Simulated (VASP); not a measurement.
# TePb (Fm-3m) in VASP: single point with PBE

Aim: the single point of TePb with PBE.

All numbers are computed with VASP 6.6.1; they aren't measurements. Logs are shortened: lines on timing, memory, paths and dates and some standing lists are left out, and cuts for length are marked.

## 1. The cell of the first run

The structure is cubic, space group Fm-3m (No. 225). The conventional cell has a = 6.570 Å, b = 6.570 Å, c = 6.570 Å, α = 90.00°, β = 90.00°, γ = 90.00°. Within 4.3 Å of Pb (site symmetry m-3m) lie 6 Te at 3.28 Å. Te (site symmetry m-3m) has 6 Pb at 3.28 Å within 4.3 Å.

## 2. Single point, PBE

The input, INCAR:

```
SYSTEM = TePb
ALGO     = Normal         ! electronic algorithm
EDIFF    = 1E-6           ! SCF threshold, eV
ENCUT    = 500            ! plane-wave cutoff, eV
GGA      = PE             ! functional
GGA_COMPAT= .FALSE.      
ISIF     = 2              ! what is computed and relaxed
ISMEAR   = 0              ! smearing method
LASPH    = .TRUE.         ! aspherical terms in the spheres
LCHARG   = .FALSE.        ! write CHGCAR
LREAL    = .FALSE.        ! projectors in reciprocal space
LWAVE    = .FALSE.        ! write WAVECAR
NBANDS   = 17             ! bands
NELM     = 120            ! most SCF steps
PREC     = Accurate       ! precision mode
SIGMA    = 0.02           ! smearing width, eV
```

The input, KPOINTS:

```
k-points
0
G
  8 8 8
  0 0 0
```

The input, POSCAR:

```
TePb
1.0
    0.0000000000      3.2849854540      3.2849854540
    3.2849854540      0.0000000000      3.2849854540
    3.2849854540      3.2849854540      0.0000000000
Pb Te
1 1
Direct
    0.0000000000      0.0000000000      0.0000000000
    0.5000000000      0.5000000000      0.5000000000
```

Potentials or basis: VASP PAW PBE potentials, release 64 (Pb_d, Te).

On the command line:

```bash
> cat potpaw_PBE.64/Pb_d/POTCAR potpaw_PBE.64/Te/POTCAR > POTCAR
> mpirun -np 1 vasp_std > vasp.out
```

OUTCAR:

```text
SYSTEM = TePb
   EDIFF = 1E-6
   ENCUT = 500
   GGA = PE
   ISIF = 2
   ISMEAR = 0
   LASPH = .TRUE.
   LREAL = .FALSE.
   NELM = 120
   PREC = Accurate

 ion  position               nearest neighbor table
   1  0.000  0.000  0.000-   2 3.28   2 3.28   2 3.28   2 3.28   2 3.28   2 3.28
   2  0.500  0.500  0.500-   1 3.28   1 3.28   1 3.28   1 3.28   1 3.28   1 3.28

  LATTYP: Found a face centered cubic cell.
 ALAT       =     6.5699709080

  Lattice vectors:

 A1 = (   0.0000000000,   3.2849854540,   3.2849854540)
 A2 = (   3.2849854540,   0.0000000000,   3.2849854540)
 A3 = (   3.2849854540,   3.2849854540,   0.0000000000)

Analysis of symmetry for initial positions (statically):
=====================================================================
 Subroutine PRICEL returns:
 Original cell was already a primitive cell.

 Routine SETGRP: Setting up the symmetry group for a
 face centered cubic supercell.

 Subroutine GETGRP returns: Found 48 space group operations
 (whereof 48 operations were pure point group operations)
 out of a pool of 48 trial point group operations.

The static configuration has the point symmetry O_h .

Analysis of symmetry for dynamics (positions and initial velocities):
=====================================================================
 Subroutine PRICEL returns:
 Original cell was already a primitive cell.

 Routine SETGRP: Setting up the symmetry group for a
 face centered cubic supercell.

 Subroutine GETGRP returns: Found 48 space group operations
 (whereof 48 operations were pure point group operations)
 out of a pool of 48 trial point group operations.

The dynamic configuration has the point symmetry O_h .

 Subroutine INISYM returns: Found 48 space group operations
 (whereof 48 operations are pure point group operations),
 and found     1 'primitive' translations

----------------------------------------------------------------------------------------

                                     Primitive cell

  volume of cell :      70.8974

  direct lattice vectors                    reciprocal lattice vectors
     0.000000000  3.284985454  3.284985454    -0.152207675  0.152207675  0.152207675
     3.284985454  0.000000000  3.284985454     0.152207675 -0.152207675  0.152207675
     3.284985454  3.284985454  0.000000000     0.152207675  0.152207675 -0.152207675

  length of vectors
     4.645670981  4.645670981  4.645670981     0.263631427  0.263631427  0.263631427

  position of ions in fractional coordinates (direct lattice)
     0.000000000  0.000000000  0.000000000
     0.500000000  0.500000000  0.500000000

  ion indices of the primitive-cell ions
   primitive index   ion index
                 1           1
                 2           2

----------------------------------------------------------------------------------------

 KPOINTS: k-points

Automatic generation of k-mesh.
 Grid dimensions read from file:
 generate k-points for:    8    8    8

 Generating k-lattice:

  Cartesian coordinates                     Fractional coordinates (reciprocal lattice)
    -0.019025959  0.019025959  0.019025959     0.125000000  0.000000000  0.000000000
     0.019025959 -0.019025959  0.019025959     0.000000000  0.125000000  0.000000000
     0.019025959  0.019025959 -0.019025959     0.000000000  0.000000000  0.125000000

  Length of vectors
     0.032953928  0.032953928  0.032953928

  Shift w.r.t. Gamma in fractional coordinates (k-lattice)
     0.000000000  0.000000000  0.000000000

 Subroutine IBZKPT returns following result:
 ===========================================

 Found     29 irreducible k-points:

 Following reciprocal coordinates:
            Coordinates               Weight
  0.000000  0.000000  0.000000      1.000000
  0.125000  0.000000  0.000000      8.000000
  0.250000  0.000000  0.000000      8.000000
  0.375000  0.000000  0.000000      8.000000
  0.500000  0.000000  0.000000      4.000000
  0.125000  0.125000  0.000000      6.000000
[... 16 lines left out ...]
  0.500000  0.250000  0.125000     48.000000
 -0.375000  0.250000  0.125000     24.000000
 [... further k-points ...]
   k-points           NKPTS =     29   k-points in BZ     NKDIM =     29   number of bands    NBANDS=     17
   number of dos      NEDOS =    301   number of ions     NIONS =      2
   total plane-waves  NPLWV =  46656
   dimension x,y,z NGX =    36 NGY =   36 NGZ =   36
   dimension x,y,z NGXF=    72 NGYF=   72 NGZF=   72
   ions per type =               1   1
   NGX,Y,Z   is equivalent  to a cutoff of  12.88, 12.88, 12.88 a.u.
   NGXF,Y,Z  is equivalent  to a cutoff of  25.77, 25.77, 25.77 a.u.
 SYSTEM =  TePb
   PREC   = accura    normal or accurate (medium, high low for compatibility)
   ISTART =      0    job   : 0-new  1-cont  2-samecut
   ICHARG =      2    charge: 1-file 2-atom 10-const
   ISPIN  =      1    spin polarized calculation?
   LNONCOLLINEAR =      F non collinear calculations
   LSORBIT =      F    spin-orbit coupling
   LASPH  =      T    aspherical Exc in radial PAW
   ENCUT  =  500.0 eV  36.75 Ry    6.06 a.u.   8.47  8.47  8.47*2*pi/ulx,y,z
   NELM   =    120;   NELMIN=  2; NELMDL= -5     # of ELM steps
   EDIFF  = 0.1E-05   stopping-criterion for ELM
   LREAL  =      F    real-space projection
   EDIFFG = 0.1E-04   stopping-criterion for IOM
   NSW    =      0    number of steps for IOM
   IBRION =     -1    ionic relax: 0-MD 1-quasi-New 2-CG
   NFREE  =      0    steps in history (QN), initial steepest desc. (CG)
   ISIF   =      2    stress and relaxation
   ISYM   =      2    0-nonsym 1-usesym 2-fastsym
   POTIM  = 0.5000    time-step for ionic-motion
   TEBEG  =    0.0;   TEEND  =   0.0 temperature during run
   PSTRESS=    0.0 pullay stress
   NELECT =      20.0000    total number of electrons
   NUPDOWN=      -1.0000    fix difference up-down
   EMIN   =  10.00;   EMAX   =-10.00  energy-range for DOS
   EFERMI =   0.00;   METHOD = LEGACY
   ISMEAR =     0;   SIGMA  =   0.02  broadening in eV -4-tet -1-fermi 0-gaus
   EFERMI_NEDOS =   21; number of points for ismear=-14 and -15
   IALGO  =     38    algorithm
   IMIX   =      4    mixing-type and parameters
     AMIX     =   0.40;   BMIX     =  1.00
     AMIX_MAG =   1.60;   BMIX_MAG =  1.00
  volume/ion in A,a.u.               =      35.45       239.22
  Fermi-wavevector in a.u.,A,eV,Ry     =   1.073680  2.028960 15.684632  1.152788
  Thomas-Fermi vector in A             =   2.209486
   LORBIT       =      0    0 simple, 1 ext, 2 COOP (PROOUT), +10 PAW based schemes
   GGA     = PE    functional components
   LHFCALC =     F    Hartree Fock is set to
   AEXX    =    0.0000 exact exchange contribution
   IVDW    =     0    specifies the selected vdW correction
   LEPSILON=     F    determine dielectric tensor
   LRPA    =     F    only Hartree local field effects (RPA)
 non-spin polarized calculation
 Gauss-broadening in eV      SIGMA  =   0.02
  energy-cutoff  :      500.00
  volume of cell :       70.90
 maximum number of plane-waves:      1826
 NGX is ok and might be reduce to    36

 number of electron      19.9999999 magnetization

 Free energy of the ion-electron system (eV)
  ---------------------------------------------------
  ext. energy  EPLUGINS =         0.00000000
  ---------------------------------------------------
  free energy    TOTEN  =        -7.52302209 eV

  energy without entropy =       -7.52302209  energy(sigma->0) =       -7.52302209

 E-fermi :   5.0847     XC(G=0):  -9.0782

 val. band max:        4.9908778549   @ k =   0.5000   0.0000   0.0000
 cond. band min:       5.8239194505   @ k =   0.5000   0.0000   0.0000
 fundamental gap:      0.8330415956
 Fermi energy:         5.0847122225

 k-point     1 :       0.0000    0.0000    0.0000
  band No.  band energies     occupation
      1     -11.6505      2.00000
      2     -11.6505      2.00000
      3     -11.6449      2.00000
      4     -11.6449      2.00000
      5     -11.6449      2.00000
      6      -6.6207      2.00000
[... 9 lines left out ...]
     16      10.9065      0.00000
     17      12.4005      0.00000

 k-point     2 :       0.1250    0.0000    0.0000
  band No.  band energies     occupation
      1     -11.6519      2.00000
      2     -11.6519      2.00000
      3     -11.6445      2.00000
      4     -11.6431      2.00000
      5     -11.6431      2.00000
      6      -6.4961      2.00000
[... 9 lines left out ...]
     16      11.1874      0.00000
     17      13.3255      0.00000

 k-point     3 :       0.2500    0.0000    0.0000
  band No.  band energies     occupation
      1     -11.6561      2.00000
      2     -11.6561      2.00000
      3     -11.6437      2.00000
      4     -11.6380      2.00000
      5     -11.6380      2.00000
      6      -6.1394      2.00000
[... 9 lines left out ...]
     16      11.9582      0.00000
     17      15.0730      0.00000

 k-point     4 :       0.3750    0.0000    0.0000
  band No.  band energies     occupation
      1     -11.6604      2.00000
      2     -11.6604      2.00000
      3     -11.6429      2.00000
      4     -11.6328      2.00000
      5     -11.6328      2.00000
      6      -5.6332      2.00000
[... 9 lines left out ...]
     16      13.1411      0.00000
     17      15.4970      0.00000

 k-point     5 :       0.5000    0.0000    0.0000
  band No.  band energies     occupation
      1     -11.6622      2.00000
      2     -11.6622      2.00000
      3     -11.6426      2.00000
      4     -11.6306      2.00000
      5     -11.6306      2.00000
      6      -5.3131      2.00000
[... 9 lines left out ...]
     16      14.2539      0.00000
     17      14.2539      0.00000

 k-point     6 :       0.1250    0.1250    0.0000
  band No.  band energies     occupation
      1     -11.6553      2.00000
      2     -11.6491      2.00000
      3     -11.6461      2.00000
      4     -11.6420      2.00000
      5     -11.6420      2.00000
      6      -6.4551      2.00000
[... 9 lines left out ...]
     16      11.6645      0.00000
     17      12.7616      0.00000

 k-point     7 :       0.2500    0.1250    0.0000
  band No.  band energies     occupation
      1     -11.6608      2.00000
      2     -11.6505      2.00000
      3     -11.6459      2.00000
      4     -11.6386      2.00000
      5     -11.6373      2.00000
      6      -6.1775      2.00000
[... 9 lines left out ...]
     16      12.4903      0.00000
     17      13.8294      0.00000

 k-point     8 :       0.3750    0.1250    0.0000
  band No.  band energies     occupation
      1     -11.6655      2.00000
      2     -11.6548      2.00000
      3     -11.6438      2.00000
      4     -11.6352      2.00000
      5     -11.6320      2.00000
      6      -5.7191      2.00000
[... 9 lines left out ...]
     16      13.6412      0.00000
     17      15.1665      0.00000
[... 203 lines left out ...]
      1     -11.6920      2.00000
      2     -11.6504      2.00000
      3     -11.6440      2.00000
      4     -11.6262      2.00000
      5     -11.6253      2.00000
      6      -5.1517      2.00000
[... 9 lines left out ...]
     16      15.2273      0.00000
     17      15.5853      0.00000

 k-point    20 :      -0.3750    0.3750    0.0000
  band No.  band energies     occupation
      1     -11.6855      2.00000
      2     -11.6490      2.00000
      3     -11.6453      2.00000
      4     -11.6295      2.00000
      5     -11.6268      2.00000
      6      -5.0254      2.00000
[... 9 lines left out ...]
     16      14.1001      0.00000
     17      15.7968      0.00000

 k-point    21 :       0.5000    0.5000    0.0000
  band No.  band energies     occupation
      1     -11.6976      2.00000
      2     -11.6527      2.00000
      3     -11.6414      2.00000
      4     -11.6239      2.00000
      5     -11.6239      2.00000
      6      -5.1118      2.00000
[... 9 lines left out ...]
     16      15.6152      0.00000
     17      15.9435      0.00000

 k-point    22 :       0.3750    0.2500    0.1250
  band No.  band energies     occupation
      1     -11.6671      2.00000
      2     -11.6513      2.00000
      3     -11.6457      2.00000
      4     -11.6350      2.00000
      5     -11.6337      2.00000
      6      -5.8497      2.00000
[... 9 lines left out ...]
     16      13.5752      0.00000
     17      13.9727      0.00000

 k-point    23 :       0.5000    0.2500    0.1250
  band No.  band energies     occupation
      1     -11.6712      2.00000
      2     -11.6546      2.00000
      3     -11.6426      2.00000
      4     -11.6336      2.00000
      5     -11.6304      2.00000
      6      -5.4068      2.00000
[... 9 lines left out ...]
     16      13.8962      0.00000
     17      14.9252      0.00000

 k-point    24 :      -0.3750    0.2500    0.1250
  band No.  band energies     occupation
      1     -11.6725      2.00000
      2     -11.6564      2.00000
      3     -11.6396      2.00000
      4     -11.6351      2.00000
      5     -11.6287      2.00000
      6      -5.1498      2.00000
[... 9 lines left out ...]
     16      14.7751      0.00000
     17      15.0527      0.00000

 [... further k-points ...]

------------------------ aborting loop because EDIFF is reached ----------------------------------------

  FORCE on cell =-STRESS in cart. coord.  units (eV):
  Direction    XX          YY          ZZ          XY          YZ          ZX
  --------------------------------------------------------------------------------------
  -------------------------------------------------------------------------------------
  Total       -0.0271598     -0.0271598     -0.0271598      0.0000000      0.0000000      0.0000000
  in kB       -0.6137723     -0.6137723     -0.6137723      0.0000000      0.0000000      0.0000000
  external PRESSURE =      -0.6137723 kB  Pullay stress =       0.0000000 kB

 VOLUME and BASIS-vectors are now :
 -----------------------------------------------------------------------------
  energy-cutoff  :      500.00
  volume of cell :       70.90
      direct lattice vectors                 reciprocal lattice vectors
     0.000000000  3.284985454  3.284985454    -0.152207675  0.152207675  0.152207675
     3.284985454  0.000000000  3.284985454     0.152207675 -0.152207675  0.152207675
     3.284985454  3.284985454  0.000000000     0.152207675  0.152207675 -0.152207675

 POSITION                                       TOTAL-FORCE (eV/Angst)
 -----------------------------------------------------------------------------------
      0.00000      0.00000      0.00000         0.000000     -0.000000      0.000000
      3.28499      3.28499      3.28499        -0.000000      0.000000      0.000000
 -----------------------------------------------------------------------------------
    total drift:                               -0.000000      0.000000      0.000000

  FREE ENERGIE OF THE ION-ELECTRON SYSTEM (eV)
  ---------------------------------------------------
  free  energy   TOTEN  =        -7.5230220854 eV

  energy  without entropy=       -7.5230220854  energy(sigma->0) =       -7.52302209
```

Run time: 26 s. Hardware: 1 thread of Intel Xeon (Emerald Rapids), shared host; peak memory 0.22 GiB.

What came out:

```yaml
Free_energy: -7.5230 eV
Pressure: -0.1 GPa
Band_gap_on_the_k_mesh: 0.83 eV
```

Caveat: spin-orbit coupling is left out, which moves the levels of the heavy elements.
